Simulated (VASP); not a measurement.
A run of VASP 6.6.1 is set up as follows.

File INCAR:

```
PREC = Accurate
ENCUT = 520
EDIFF = 1E-8
ISMEAR = -1
SIGMA = 0.05
LREAL = F
LASPH = T
NELM = 80
ALGO = Normal
ISIF = 2
LWAVE = F
LCHARG = F
GGA = PE
LEFG = T
NBANDS = 10
```

KPOINTS

```
Automatic mesh
0
Gamma
  20 20 20
```

The input POSCAR:

```
Br
1.0
   -1.8576185302      1.8576185302      1.8576185302
    1.8576185302     -1.8576185302      1.8576185302
    1.8576185302      1.8576185302     -1.8576185302
Br
1
Direct
    0.0000000000      0.0000000000      0.0000000000
```

Potentials or basis: VASP PAW PBE potentials, release 64 (Br).

Run with:

```bash
$ cat potpaw_PBE.64/Br/POTCAR > POTCAR
$ mpirun -np 1 vasp_std > vasp.out
```

**Question.** Predict the pressure.

**Answer.** 1.3 GPa.

Caveat: without QUAD_EFG the Cq values of the log hold for a quadrupole moment of 1 mb, not for the nuclei; an odd number of electrons without spin polarisation forces a metal; a magnetic or distorted state may lie lower.

Cost: the VASP run behind this took 17 s of wall time on one MPI rank of Intel Xeon Platinum 8488C (Sapphire Rapids). The host was shared, so the time is rough.
